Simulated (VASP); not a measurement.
# TiCo (Pm-3m) in VASP: a series of runs

Runs on TiCo. Level: PBEsol. Tasks: single point, relaxation of cell and atoms.

Everything below comes from runs of VASP 6.6.1. Logs are shortened: lines on timing, memory, paths and dates and some standing lists are left out, and cuts for length are marked.

## Step 1: The cell of the first run

It takes space group Pm-3m (No. 221, cubic). The conventional cell has a = 2.939 Å, b = 2.939 Å, c = 2.939 Å, α = 90.00°, β = 90.00°, γ = 90.00°. Within 3.4 Å of Ti (site symmetry m-3m) lie 8 Co at 2.55 Å and 6 Ti at 2.94 Å. Co (site symmetry m-3m) has 8 Ti at 2.55 Å and 6 Co at 2.94 Å within 3.4 Å.

## Step 2: Single point, PBEsol, collinear spin, ferromagnetic start

INCAR reads:

```
SYSTEM = TiCo
PREC = Accurate ; ENCUT = 520
EDIFF = 1E-6 ; ISMEAR = 0
SIGMA = 0.1 ; LREAL = .FALSE.
LASPH = .TRUE. ; NELM = 150
ALGO = Fast ; ISIF = 2
LWAVE = .FALSE. ; LCHARG = .FALSE.
ISPIN = 2 ; MAGMOM = 0 1.09
LORBIT = 11 ; LMAXMIX = 4
GGA = PS ; NBANDS = 22
```

KPOINTS reads:

```
regular mesh
0
G
  14 14 14
  0 0 0
```

POSCAR reads:

```
TiCo
1.0
    2.9387184296      0.0000000000      0.0000000000
    0.0000000000      2.9387184296      0.0000000000
    0.0000000000      0.0000000000      2.9387184296
Ti Co
1 1
Direct
    0.0000000000      0.0000000000      0.0000000000
    0.5000000000      0.5000000000      0.5000000000
```

Potentials or basis: VASP PAW PBE potentials, release 64 (Ti_sv, Co).

Run with:

```sh
$ cat potpaw_PBE.64/Ti_sv/POTCAR potpaw_PBE.64/Co/POTCAR > POTCAR
$ mpirun -np 1 vasp_std > vasp.out
```

OUTCAR:

```text
SYSTEM = TiCo
   PREC = Accurate
   ENCUT = 520
   EDIFF = 1E-6
   ISMEAR = 0
   LREAL = .FALSE.
   LASPH = .TRUE.
   NELM = 150
   ISIF = 2
   ISPIN = 2
   LORBIT = 11
   GGA = PS

 ion  position               nearest neighbor table
   1  0.000  0.000  0.000-   2 2.55   2 2.55   2 2.55   2 2.55   2 2.55   2 2.55   2 2.55   2 2.55

   2  0.500  0.500  0.500-   1 2.55   1 2.55   1 2.55   1 2.55   1 2.55   1 2.55   1 2.55   1 2.55

  LATTYP: Found a simple cubic cell.
 ALAT       =     2.9387184296

  Lattice vectors:

 A1 = (   2.9387184296,   0.0000000000,   0.0000000000)
 A2 = (   0.0000000000,   2.9387184296,   0.0000000000)
 A3 = (   0.0000000000,   0.0000000000,   2.9387184296)

Analysis of symmetry for initial positions (statically):
=====================================================================
 Subroutine PRICEL returns:
 Original cell was already a primitive cell.

 Routine SETGRP: Setting up the symmetry group for a
 simple cubic supercell.

 Subroutine GETGRP returns: Found 48 space group operations
 (whereof 48 operations were pure point group operations)
 out of a pool of 48 trial point group operations.

The static configuration has the point symmetry O_h .

Analysis of symmetry for dynamics (positions and initial velocities):
=====================================================================
 Subroutine PRICEL returns:
 Original cell was already a primitive cell.

 Routine SETGRP: Setting up the symmetry group for a
 simple cubic supercell.

 Subroutine GETGRP returns: Found 48 space group operations
 (whereof 48 operations were pure point group operations)
 out of a pool of 48 trial point group operations.

The dynamic configuration has the point symmetry O_h .

Analysis of structural, dynamic, and magnetic symmetry:
=====================================================================
 Subroutine PRICEL returns:
 Original cell was already a primitive cell.

 Routine SETGRP: Setting up the symmetry group for a
 simple cubic supercell.

 Subroutine GETGRP returns: Found 48 space group operations
 (whereof 48 operations were pure point group operations)
 out of a pool of 48 trial point group operations.

The overall configuration has the point symmetry O_h .

 Subroutine INISYM returns: Found 48 space group operations
 (whereof 48 operations are pure point group operations),
 and found     1 'primitive' translations

----------------------------------------------------------------------------------------

                                     Primitive cell

  volume of cell :      25.3790

  direct lattice vectors                    reciprocal lattice vectors
     2.938718430  0.000000000  0.000000000     0.340284387  0.000000000  0.000000000
     0.000000000  2.938718430  0.000000000     0.000000000  0.340284387  0.000000000
     0.000000000  0.000000000  2.938718430     0.000000000  0.000000000  0.340284387

  length of vectors
     2.938718430  2.938718430  2.938718430     0.340284387  0.340284387  0.340284387

  position of ions in fractional coordinates (direct lattice)
     0.000000000  0.000000000  0.000000000
     0.500000000  0.500000000  0.500000000

  ion indices of the primitive-cell ions
   primitive index   ion index
                 1           1
                 2           2

----------------------------------------------------------------------------------------

 KPOINTS: regular mesh

Automatic generation of k-mesh.
 Grid dimensions read from file:
 generate k-points for:   14   14   14

 Generating k-lattice:

  Cartesian coordinates                     Fractional coordinates (reciprocal lattice)
     0.024306028  0.000000000  0.000000000     0.071428571  0.000000000  0.000000000
     0.000000000  0.024306028  0.000000000     0.000000000  0.071428571  0.000000000
     0.000000000  0.000000000  0.024306028     0.000000000  0.000000000  0.071428571

  Length of vectors
     0.024306028  0.024306028  0.024306028

  Shift w.r.t. Gamma in fractional coordinates (k-lattice)
     0.000000000  0.000000000  0.000000000

 Subroutine IBZKPT returns following result:
 ===========================================

 Found    120 irreducible k-points:

 Following reciprocal coordinates:
            Coordinates               Weight
  0.000000  0.000000  0.000000      1.000000
  0.071429  0.000000  0.000000      6.000000
  0.142857  0.000000  0.000000      6.000000
  0.214286  0.000000  0.000000      6.000000
  0.285714  0.000000  0.000000      6.000000
  0.357143  0.000000  0.000000      6.000000
[... 16 lines left out ...]
  0.285714  0.214286  0.000000     24.000000
  0.357143  0.214286  0.000000     24.000000
 [... further k-points ...]
   k-points           NKPTS =    120   k-points in BZ     NKDIM =    120   number of bands    NBANDS=     22
   number of dos      NEDOS =    301   number of ions     NIONS =      2
   total plane-waves  NPLWV =  13824
   dimension x,y,z NGX =    24 NGY =   24 NGZ =   24
   dimension x,y,z NGXF=    48 NGYF=   48 NGZF=   48
   ions per type =               1   1
   NGX,Y,Z   is equivalent  to a cutoff of  13.58, 13.58, 13.58 a.u.
   NGXF,Y,Z  is equivalent  to a cutoff of  27.15, 27.15, 27.15 a.u.
 SYSTEM =  TiCo
   PREC   = accura    normal or accurate (medium, high low for compatibility)
   ISTART =      0    job   : 0-new  1-cont  2-samecut
   ICHARG =      2    charge: 1-file 2-atom 10-const
   ISPIN  =      2    spin polarized calculation?
   LNONCOLLINEAR =      F non collinear calculations
   LSORBIT =      F    spin-orbit coupling
   LASPH  =      T    aspherical Exc in radial PAW
   ENCUT  =  520.0 eV  38.22 Ry    6.18 a.u.   5.46  5.46  5.46*2*pi/ulx,y,z
   NELM   =    150;   NELMIN=  2; NELMDL= -5     # of ELM steps
   EDIFF  = 0.1E-05   stopping-criterion for ELM
   LREAL  =      F    real-space projection
   EDIFFG = 0.1E-04   stopping-criterion for IOM
   NSW    =      0    number of steps for IOM
   IBRION =     -1    ionic relax: 0-MD 1-quasi-New 2-CG
   NFREE  =      0    steps in history (QN), initial steepest desc. (CG)
   ISIF   =      2    stress and relaxation
   ISYM   =      2    0-nonsym 1-usesym 2-fastsym
   POTIM  = 0.5000    time-step for ionic-motion
   TEBEG  =    0.0;   TEEND  =   0.0 temperature during run
   PSTRESS=    0.0 pullay stress
   NELECT =      21.0000    total number of electrons
   NUPDOWN=      -1.0000    fix difference up-down
   EMIN   =  10.00;   EMAX   =-10.00  energy-range for DOS
   EFERMI =   0.00;   METHOD = LEGACY
   ISMEAR =     0;   SIGMA  =   0.10  broadening in eV -4-tet -1-fermi 0-gaus
   EFERMI_NEDOS =   21; number of points for ismear=-14 and -15
   IALGO  =     68    algorithm
   IMIX   =      4    mixing-type and parameters
     AMIX     =   0.40;   BMIX     =  1.00
     AMIX_MAG =   1.60;   BMIX_MAG =  1.00
  volume/ion in A,a.u.               =      12.69        85.63
  Fermi-wavevector in a.u.,A,eV,Ry     =   1.536939  2.904393 32.139429  2.362181
  Thomas-Fermi vector in A             =   2.643518
   LORBIT       =     11    0 simple, 1 ext, 2 COOP (PROOUT), +10 PAW based schemes
   GGA     = PS    functional components
   LHFCALC =     F    Hartree Fock is set to
   AEXX    =    0.0000 exact exchange contribution
   IVDW    =     0    specifies the selected vdW correction
   LEPSILON=     F    determine dielectric tensor
   LRPA    =     F    only Hartree local field effects (RPA)
 spin polarized calculation
 RMM-DIIS sequential band-by-band and
 Gauss-broadening in eV      SIGMA  =   0.10
  energy-cutoff  :      520.00
  volume of cell :       25.38
 maximum number of plane-waves:       707
 NGX is ok and might be reduce to    24

 number of electron      21.0000006 magnetization       0.5794044

 Free energy of the ion-electron system (eV)
  ---------------------------------------------------
  ext. energy  EPLUGINS =         0.00000000
  ---------------------------------------------------
  free energy    TOTEN  =       -16.90669066 eV

  energy without entropy =      -16.89499278  energy(sigma->0) =      -16.90084172

 E-fermi :  10.4160     XC(G=0): -12.9933

 val. band max:       10.4136941141   @ k =   0.5000   0.4286   0.3571
 cond. band min:      10.4183438741   @ k =   0.2857   0.0714   0.0714
 fundamental gap:      0.0046497600
 Fermi energy:        10.4159754737

 spin component 1

 k-point     1 :       0.0000    0.0000    0.0000
  band No.  band energies     occupation
      1     -46.4619      1.00000
      2     -22.6379      1.00000
      3     -22.6379      1.00000
      4     -22.6379      1.00000
      5       2.5000      1.00000
      6       6.1392      1.00000
[... 14 lines left out ...]
     21      31.5805      0.00000
     22      31.6896      0.00000
[... 552 lines left out ...]
  band No.  band energies     occupation
      1     -46.4153      1.00000
      2     -22.9108      1.00000
      3     -22.7477      1.00000
      4     -22.6042      1.00000
      5       5.3243      1.00000
      6       6.7908      1.00000
[... 14 lines left out ...]
     21      28.9164      0.00000
     22      30.6482      0.00000

 [... further k-points ...]

 spin component 2

 k-point     1 :       0.0000    0.0000    0.0000
  band No.  band energies     occupation
      1     -46.4598      1.00000
      2     -22.6365      1.00000
      3     -22.6365      1.00000
      4     -22.6365      1.00000
      5       2.5189      1.00000
      6       6.5366      1.00000
[... 14 lines left out ...]
     21      31.5653      0.00000
     22      31.6477      0.00000
[... 552 lines left out ...]
  band No.  band energies     occupation
      1     -46.4130      1.00000
      2     -22.9107      1.00000
      3     -22.7469      1.00000
      4     -22.6027      1.00000
      5       5.3900      1.00000
      6       7.1162      1.00000
[... 14 lines left out ...]
     21      28.8864      0.00000
     22      30.7120      0.00000

 [... further k-points ...]
[... 5 lines left out ...]
  --------------------------------------------------------------------------------------
  -------------------------------------------------------------------------------------
  Total       -0.1175571     -0.1175571     -0.1175571     -0.0000000      0.0000000     -0.0000000
  in kB       -7.4213938     -7.4213938     -7.4213938     -0.0000000      0.0000000     -0.0000000
  external PRESSURE =      -7.4213938 kB  Pullay stress =       0.0000000 kB

 VOLUME and BASIS-vectors are now :
 -----------------------------------------------------------------------------
  energy-cutoff  :      520.00
  volume of cell :       25.38
      direct lattice vectors                 reciprocal lattice vectors
     2.938718430  0.000000000  0.000000000     0.340284387  0.000000000  0.000000000
     0.000000000  2.938718430  0.000000000     0.000000000  0.340284387  0.000000000
     0.000000000  0.000000000  2.938718430     0.000000000  0.000000000  0.340284387

 POSITION                                       TOTAL-FORCE (eV/Angst)
 -----------------------------------------------------------------------------------
      0.00000      0.00000      0.00000         0.000000      0.000000      0.000000
      1.46936      1.46936      1.46936         0.000000      0.000000      0.000000
 -----------------------------------------------------------------------------------
    total drift:                                0.000000      0.000000     -0.000000

  FREE ENERGIE OF THE ION-ELECTRON SYSTEM (eV)
  ---------------------------------------------------
  free  energy   TOTEN  =       -16.9066906599 eV

  energy  without entropy=      -16.8949927759  energy(sigma->0) =      -16.90084172

 total charge

# of ion       s       p       d       tot
------------------------------------------
    1        2.260   6.197   1.901  10.358
    2        0.542   0.480   7.355   8.378
--------------------------------------------------
tot          2.802   6.678   9.256  18.735

 magnetization (x)

# of ion       s       p       d       tot
------------------------------------------
    1       -0.002  -0.007  -0.000  -0.009
    2        0.022  -0.002   0.591   0.611
--------------------------------------------------
tot          0.020  -0.009   0.590   0.601
```

It took 68 s on 1 thread of Intel Xeon 6975P-C (Granite Rapids), shared host; peak memory 0.22 GiB.

What came out:

- Free energy: -16.9067 eV
- Pressure: -0.7 GPa
- Net moment: 0.58 μB per cell
- Site moments: Ti -0.01; Co +0.61 μB
- Valence electrons inside the program's atomic spheres: Ti 10.36; Co 8.38

Caveat: the PAW data sets were made with another functional, which shifts forces and pressure a little.

## Step 3: Relaxation of cell and atoms, PBEsol, collinear spin, ferromagnetic start

This run uses another cell than the first one, of 13.31 Å³/atom.

INCAR reads:

```
PREC = Accurate ; ENCUT = 600
EDIFF = 1E-6 ; ISMEAR = 0
SIGMA = 0.1 ; LREAL = False
LASPH = True ; NELM = 150
ALGO = Normal ; ISIF = 3
LWAVE = False ; LCHARG = False
ISPIN = 2 ; MAGMOM = 0 1.09
LORBIT = 11 ; LMAXMIX = 4
GGA = PS ; IBRION = 2
NSW = 70 ; EDIFFG = -0.005
```

KPOINTS reads:

```
regular mesh
0
Gamma
  14 14 14
```

POSCAR reads:

```
TiCo
1.0
    2.9855872876      0.0000000000      0.0000000000
    0.0000000000      2.9855872876      0.0000000000
    0.0000000000      0.0000000000      2.9855872876
Ti Co
1 1
Direct
    0.0000000000      0.0000000000      0.0000000000
    0.5000000000      0.5000000000      0.5000000000
```

Potentials or basis: VASP PAW PBE potentials, release 64 (Ti_sv, Co).

Run with:

```sh
$ cat potpaw_PBE.64/Ti_sv/POTCAR potpaw_PBE.64/Co/POTCAR > POTCAR
$ mpirun -np 1 vasp_std > vasp.out
```

Run time: 100 s. Hardware: 1 thread of Intel Xeon 6975P-C (Granite Rapids), shared host; peak memory 0.24 GiB.

The run converged. Its results:

* Free energy: -16.9074 eV
* Relaxed volume: 12.64 Å³/atom
* Relaxed cell: a = 2.935 Å, b = 2.935 Å, c = 2.935 Å, α = 90.00°, β = 90.00°, γ = 90.00°
* Space group after relaxing (to 0.1 Å): Pm-3m (No. 221)
* Energy gained by relaxing: 18.0 meV/atom
* Ionic steps: 3
* Pressure after relaxing: 0.0 GPa
* Net moment: 0.56 μB per cell
* Site moments: Ti -0.01; Co +0.59 μB
* Valence electrons inside the program's atomic spheres: Ti 10.36; Co 8.38

The path:
```csv
step,energy change (eV),largest force (eV/Å),pressure (GPa),volume (Å³)
1,0.0000,0.0000,-8.15,26.61
2,-0.0011,0.0000,10.08,24.09
3,-0.0360,0.0000,-0.02,25.28
```

Final structure:
```
CELL_PARAMETERS angstrom
2.93491 0.00000 0.00000
0.00000 2.93491 0.00000
0.00000 0.00000 2.93491
ATOMIC_POSITIONS crystal
Ti 0.00000 0.00000 0.00000
Co 0.50000 0.50000 0.50000
```

Levels at points of the mesh, in eV from the Fermi level:
Spin up:
```tsv
k point	band 8	band 9	band 10	band 11	band 12	band 13	band 14	band 15
(0.00, 0.00, 0.00)	-1.80	-1.80	-1.80	0.61	0.61	2.86	2.86	2.86
(0.50, 0.00, 0.00)	-1.90	-1.90	-1.39	-0.86	-0.28	0.65	0.65	2.35
(0.50, 0.50, 0.00)	-2.77	-1.17	-0.54	0.69	0.69	1.20	2.66	2.66
(0.50, 0.50, 0.50)	-2.27	-2.27	-2.27	-1.14	-1.14	3.36	3.36	7.36
```
Spin down:
```
           k point  band 7  band 8  band 9  band 10  band 11  band 12  band 13  band 14
(0.00, 0.00, 0.00)   -3.90   -1.43   -1.43    -1.43     0.96     0.96     2.94     2.94
(0.50, 0.00, 0.00)   -2.26   -1.50   -1.50    -0.96    -0.91     0.43     0.67     0.67
(0.50, 0.50, 0.00)   -2.48   -2.48   -0.28     0.11     0.70     0.70     1.33     2.81
(0.50, 0.50, 0.50)   -2.45   -2.26   -2.26    -2.26    -0.25    -0.25     3.34     3.34
```

Caveat: the PAW data sets were made with another functional, which shifts forces and pressure a little.
